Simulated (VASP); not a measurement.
# Ti (P6_3/mmc) in VASP: further runs

Ti is run at these levels: PBE; tasks: single point.

Everything below comes from runs of VASP 6.6.1. Logs are shortened: lines on timing, memory, paths and dates and some standing lists are left out, and cuts for length are marked.

### Step 1. The cell of the first run

The structure is hexagonal, space group P6_3/mmc (No. 194). Conventional cell: a = 2.938 Å, b = 2.938 Å, c = 4.651 Å, α = 90.00°, β = 90.00°, γ = 120.00°. Within 3.8 Å of Ti (site symmetry -6m2) lie 12 Ti at 2.88 to 2.94 Å.

### Step 2. Single point, PBE

INCAR reads:

```
PREC = Accurate
ENCUT = 520
EDIFF = 1E-6
ISMEAR = 0
SIGMA = 0.1
LREAL = False
LASPH = True
NELM = 100
ALGO = Fast
ISIF = 2
LWAVE = False
LCHARG = False
GGA = PE
NBANDS = 19
```

KPOINTS reads:

```
regular mesh
0
Gamma
  18 18 10
```

POSCAR reads:

```
Ti
1.0
    2.9382568838      0.0000000000      0.0000000000
   -1.4691284419      2.5446051042      0.0000000000
    0.0000000000      0.0000000000      4.6505573013
Ti
2
Direct
    0.3333333333      0.6666666667      0.2500000000
    0.6666666667      0.3333333333      0.7500000000
```

Potentials or basis: VASP PAW PBE potentials, release 64 (Ti_sv).

Started as:

```bash
$ cat potpaw_PBE.64/Ti_sv/POTCAR > POTCAR
$ mpirun -np 1 vasp_std > vasp.out
```

OUTCAR:

```text
PREC = Accurate
   ENCUT = 520
   EDIFF = 1E-6
   ISMEAR = 0
   LREAL = False
   LASPH = True
   NELM = 100
   ISIF = 2
   GGA = PE

 ion  position               nearest neighbor table
   1  0.333  0.667  0.250-   2 2.88   2 2.88   2 2.88   2 2.88   2 2.88   2 2.88
   2  0.667  0.333  0.750-   1 2.88   1 2.88   1 2.88   1 2.88   1 2.88   1 2.88

  LATTYP: Found a hexagonal cell.
 ALAT       =     2.9382568838
 C/A-ratio  =     1.5827606248

  Lattice vectors:

 A1 = (   2.9382568838,   0.0000000000,   0.0000000000)
 A2 = (  -1.4691284419,   2.5446051042,   0.0000000000)
 A3 = (   0.0000000000,   0.0000000000,   4.6505573013)

Analysis of symmetry for initial positions (statically):
=====================================================================
 Subroutine PRICEL returns:
 Original cell was already a primitive cell.

 Routine SETGRP: Setting up the symmetry group for a
 hexagonal supercell.

 Subroutine GETGRP returns: Found 24 space group operations
 (whereof 12 operations were pure point group operations)
 out of a pool of 24 trial point group operations.

The static configuration has the point symmetry D_3d.
 The point group associated with its full space group is D_6h.

Analysis of symmetry for dynamics (positions and initial velocities):
=====================================================================
 Subroutine PRICEL returns:
 Original cell was already a primitive cell.

 Routine SETGRP: Setting up the symmetry group for a
 hexagonal supercell.

 Subroutine GETGRP returns: Found 24 space group operations
 (whereof 12 operations were pure point group operations)
 out of a pool of 24 trial point group operations.

The dynamic configuration has the point symmetry D_3d.
 The point group associated with its full space group is D_6h.

 Subroutine INISYM returns: Found 24 space group operations
 (whereof 12 operations are pure point group operations),
 and found     1 'primitive' translations

----------------------------------------------------------------------------------------

                                     Primitive cell

  volume of cell :      34.7708

  direct lattice vectors                    reciprocal lattice vectors
     2.938256884  0.000000000  0.000000000     0.340337840  0.196494143  0.000000000
    -1.469128442  2.544605104  0.000000000     0.000000000  0.392988287  0.000000000
[... 83 lines left out ...]
   ENCUT  =  520.0 eV  38.22 Ry    6.18 a.u.   5.46  5.46  8.65*2*pi/ulx,y,z
   NELM   =    100;   NELMIN=  2; NELMDL= -5     # of ELM steps
   EDIFF  = 0.1E-05   stopping-criterion for ELM
   LREAL  =      F    real-space projection
   EDIFFG = 0.1E-04   stopping-criterion for IOM
   NSW    =      0    number of steps for IOM
   IBRION =     -1    ionic relax: 0-MD 1-quasi-New 2-CG
   NFREE  =      0    steps in history (QN), initial steepest desc. (CG)
   ISIF   =      2    stress and relaxation
   ISYM   =      2    0-nonsym 1-usesym 2-fastsym
   POTIM  = 0.5000    time-step for ionic-motion
   TEBEG  =    0.0;   TEEND  =   0.0 temperature during run
   PSTRESS=    0.0 pullay stress
   NELECT =      24.0000    total number of electrons
   NUPDOWN=      -1.0000    fix difference up-down
   EMIN   =  10.00;   EMAX   =-10.00  energy-range for DOS
   EFERMI =   0.00;   METHOD = LEGACY
   ISMEAR =     0;   SIGMA  =   0.10  broadening in eV -4-tet -1-fermi 0-gaus
   EFERMI_NEDOS =   21; number of points for ismear=-14 and -15
   IALGO  =     68    algorithm
   IMIX   =      4    mixing-type and parameters
     AMIX     =   0.40;   BMIX     =  1.00
     AMIX_MAG =   1.60;   BMIX_MAG =  1.00
  volume/ion in A,a.u.               =      17.39       117.32
  Fermi-wavevector in a.u.,A,eV,Ry     =   1.446795  2.734045 28.479911  2.093214
  Thomas-Fermi vector in A             =   2.564823
   LORBIT       =      0    0 simple, 1 ext, 2 COOP (PROOUT), +10 PAW based schemes
   GGA     = PE    functional components
   LHFCALC =     F    Hartree Fock is set to
   AEXX    =    0.0000 exact exchange contribution
   IVDW    =     0    specifies the selected vdW correction
   LEPSILON=     F    determine dielectric tensor
   LRPA    =     F    only Hartree local field effects (RPA)
 non-spin polarized calculation
 RMM-DIIS sequential band-by-band and
 Gauss-broadening in eV      SIGMA  =   0.10
  energy-cutoff  :      520.00
  volume of cell :       34.77
 maximum number of plane-waves:       965
 NGX is ok and might be reduce to    24

 number of electron      24.0000002 magnetization

 Free energy of the ion-electron system (eV)
  ---------------------------------------------------
  ext. energy  EPLUGINS =         0.00000000
  ---------------------------------------------------
  free energy    TOTEN  =       -15.67726295 eV

  energy without entropy =      -15.66784493  energy(sigma->0) =      -15.67255394

 E-fermi :   8.3362     XC(G=0): -11.4932

 val. band max:        8.3269885609   @ k =   0.1667  -0.0000   0.1000
 cond. band min:       8.3512849078   @ k =   0.0556  -0.0000   0.5000
 fundamental gap:      0.0242963469
 Fermi energy:         8.3362081216

 k-point     1 :       0.0000    0.0000    0.0000
  band No.  band energies     occupation
      1     -48.5383      2.00000
      2     -48.4018      2.00000
      3     -25.1261      2.00000
      4     -24.4839      2.00000
      5     -24.4839      2.00000
      6     -24.4196      2.00000
[... 505 lines left out ...]
      6     -24.6488      2.00000
[... 11 lines left out ...]
     18      11.8027      0.00000
     19      12.5345      0.00000

 [... further k-points ...]

------------------------ aborting loop because EDIFF is reached ----------------------------------------

  FORCE on cell =-STRESS in cart. coord.  units (eV):
  Direction    XX          YY          ZZ          XY          YZ          ZX
  --------------------------------------------------------------------------------------
  -------------------------------------------------------------------------------------
  Total       -0.1350013     -0.1350013     -0.1466015      0.0000000      0.0000000      0.0000000
  in kB       -6.2206170     -6.2206170     -6.7551337      0.0000000      0.0000000      0.0000000
  external PRESSURE =      -6.3987892 kB  Pullay stress =       0.0000000 kB

 VOLUME and BASIS-vectors are now :
 -----------------------------------------------------------------------------
  energy-cutoff  :      520.00
  volume of cell :       34.77
      direct lattice vectors                 reciprocal lattice vectors
     2.938256884  0.000000000  0.000000000     0.340337840  0.196494143  0.000000000
    -1.469128442  2.544605104  0.000000000     0.000000000  0.392988287  0.000000000
     0.000000000  0.000000000  4.650557301     0.000000000  0.000000000  0.215027992

 POSITION                                       TOTAL-FORCE (eV/Angst)
 -----------------------------------------------------------------------------------
     -0.00000      1.69640      1.16264         0.000000      0.000000      0.000000
      1.46913      0.84820      3.48792        -0.000000     -0.000000      0.000000
 -----------------------------------------------------------------------------------
    total drift:                               -0.000000      0.000000     -0.000000

  FREE ENERGIE OF THE ION-ELECTRON SYSTEM (eV)
  ---------------------------------------------------
  free  energy   TOTEN  =       -15.6772629485 eV

  energy  without entropy=      -15.6678449307  energy(sigma->0) =      -15.67255394
```

OSZICAR:

```text
N       E                     dE             d eps       ncg     rms          rms(c)
DAV:   1     0.264185875493E+03    0.26419E+03   -0.13082E+04  8444   0.158E+03
DAV:   2     0.127784880379E+02   -0.25141E+03   -0.24730E+03  8673   0.441E+02
DAV:   3    -0.164531110310E+02   -0.29232E+02   -0.28877E+02 15663   0.124E+02
[... 28 lines left out ...]
RMM:  32    -0.156772588673E+02   -0.14828E-05   -0.18925E-05  9018   0.176E-02    0.355E-02
RMM:  33    -0.156772603857E+02   -0.15183E-05   -0.17906E-05  8550   0.159E-02    0.362E-02
RMM:  34    -0.156772613054E+02   -0.91974E-06   -0.11798E-05  8475   0.147E-02    0.366E-02
RMM:  35    -0.156772623793E+02   -0.10739E-05   -0.11722E-05  8302   0.134E-02    0.377E-02
RMM:  36    -0.156772629485E+02   -0.56917E-06   -0.84594E-06  8347   0.126E-02
   1 F= -.15677263E+02 E0= -.15672554E+02  d E =-.941802E-02
```

stdout:

```text
POSCAR found type information on POSCAR Ti
 POSCAR found :  1 types and       2 ions
 scaLAPACK will be used
 LDA part: xc-table for (Slater+PW92), standard interpolation
 POSCAR, INCAR and KPOINTS ok, starting setup
 FFT: planning ... GRIDC
 FFT: planning ... GRID_SOFT
 FFT: planning ... GRID
 WAVECAR not read
 entering main loop
WARNING in EDDRMM: call to ZHEGV failed, returncode =   8  4     11
WARNING in EDDRMM: call to ZHEGV failed, returncode =   8  4      5
WARNING in EDDRMM: call to ZHEGV failed, returncode =   6  3      6
WARNING in EDDRMM: call to ZHEGV failed, returncode =   8  4     19
WARNING in EDDRMM: call to ZHEGV failed, returncode =   6  3     18
WARNING in EDDRMM: call to ZHEGV failed, returncode =   8  4     10
WARNING in EDDRMM: call to ZHEGV failed, returncode =   8  4      3
```

Wall time 2.5 min (1 thread of Intel Xeon 6975P-C (Granite Rapids), shared host); peak memory 0.24 GiB.

Results:

| Quantity | Value |
| --- | --- |
| Free energy | -15.6773 eV |
| Pressure | -0.6 GPa |
| Band gap on the k mesh | zero (bands 12 and 13 overlap by 1.10 eV) |

Levels at points of the mesh, in eV from the Fermi level:
```tsv
k point	band 10	band 11	band 12	band 13	band 14	band 15
(0.00, 0.00, 0.00)	-2.70	0.76	0.76	0.76	0.88	1.26
(0.50, 0.00, 0.00)	-2.16	-1.85	-0.64	0.47	0.62	1.17
(0.00, 0.00, 0.50)	-4.36	0.08	0.08	0.67	0.67	0.67
(0.50, 0.00, 0.50)	-2.55	-0.82	-0.82	1.31	1.31	1.71
```

### Step 3. Single point, PBE

INCAR reads:

```
ALGO     = Fast           # electronic algorithm
EDIFF    = 1E-6           # SCF threshold, eV
ENCUT    = 520            # plane-wave cutoff, eV
GGA      = PE             # functional
ISIF     = 2              # what is computed and relaxed
ISMEAR   = 0              # smearing method
LASPH    = True           # aspherical terms in the spheres
LCHARG   = False          # write CHGCAR
LREAL    = False          # projectors in reciprocal space
LWAVE    = False          # write WAVECAR
NBANDS   = 19             # bands
NELM     = 60             # most SCF steps
PREC     = Accurate       # precision mode
SIGMA    = 0.15           # smearing width, eV
```

KPOINTS reads:

```
k-points
0
Gamma
  18 18 10
```

POSCAR is that of step 2.

Potentials or basis: VASP PAW PBE potentials, release 64 (Ti_sv).

Started as:

```bash
$ cat potpaw_PBE.64/Ti_sv/POTCAR > POTCAR
$ mpirun -np 1 vasp_std > vasp.out
```

It took 2.5 min on 1 thread of Intel Xeon 6975P-C (Granite Rapids), shared host; peak memory 0.24 GiB.

Results (log left out):

```yaml
Free_energy: -15.6835 eV
Pressure: -0.6 GPa
Band_gap_on_the_k_mesh: zero (bands 12 and 13 overlap by 1.10 eV)
```

Levels at points of the mesh, in eV from the Fermi level:
```
           k point  band 9  band 10  band 11  band 12  band 13  band 14  band 15  band 16
(0.00, 0.00, 0.00)   -6.21    -2.69     0.77     0.77     0.77     0.89     1.27     1.27
(0.50, 0.00, 0.00)   -2.35    -2.15    -1.84    -0.63     0.48     0.63     1.18     3.33
(0.00, 0.00, 0.50)   -4.35    -4.35     0.09     0.09     0.68     0.68     0.68     0.68
(0.50, 0.00, 0.50)   -2.54    -2.54    -0.81    -0.81     1.32     1.32     1.72     1.72
```

The gap in the log of VASP goes by the Fermi energy; the results here count the filled bands.